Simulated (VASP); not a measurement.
Input of a VASP 6.6.1 run:

File POSCAR:

```
InSb
1.0
    0.0282178975      3.2738493297      3.2456314322
    3.2738493297      0.0282178975      3.2456314322
    3.3020672272      3.3020672272      0.0000000000
In Sb
1 1
Direct
    0.0014565730      0.0014565730     -0.0014565730
    0.2485434270      0.2485434270      0.2514565730
```

Contents of INCAR.step1:

```
SYSTEM = InSb
PREC = Accurate ; ENCUT = 550
ISMEAR = 0 ; SIGMA = 0.01
LREAL = .FALSE. ; LASPH = .TRUE.
NELM = 120 ; NBANDS = 16
GGA = PE ; ALGO = Normal
EDIFF = 1E-5 ; LWAVE = .TRUE.
LCHARG = .FALSE. ; GGA_COMPAT = .FALSE.
```

Contents of INCAR.step2:

```
SYSTEM = InSb
PREC = Accurate ; ENCUT = 550
EDIFF = 1E-6 ; ISMEAR = 0
SIGMA = 0.01 ; LREAL = .FALSE.
LASPH = .TRUE. ; NELM = 120
ALGO = Normal ; ISIF = 2
LWAVE = .FALSE. ; LCHARG = .FALSE.
METAGGA = R2SCAN ; LMIXTAU = .TRUE.
NBANDS = 16 ; ISTART = 1
GGA_COMPAT = .FALSE.
```

Contents of KPOINTS:

```
Automatic mesh
0
G
  10 10 10
  0 0 0
```

Potentials or basis: VASP PAW PBE potentials, release 64 (In_d, Sb).

The run is started by

```console
$ cat potpaw_PBE.64/In_d/POTCAR potpaw_PBE.64/Sb/POTCAR > POTCAR
$ cp INCAR.step1 INCAR
$ mpirun -np 1 vasp_std > vasp.out
$ cp INCAR.step2 INCAR
$ mpirun -np 1 vasp_std > vasp.out
```

(1) Estimate the band gap on the k mesh.

(2) Estimate the pressure.

## Answers

(1) 0.06 eV.

(2) 0.5 GPa.

Caveat: semilocal functionals underestimate gaps, and a narrow one can read as zero; the PAW data sets were made with another functional, which shifts forces and pressure a little; spin-orbit coupling is left out, which moves the levels of the heavy elements.

Cost: the r2SCAN single point behind this (2 atoms in its input) needed 18 min of wall time on one MPI rank of virtual AMD Turin. The host was shared with other jobs, which can slow a run.
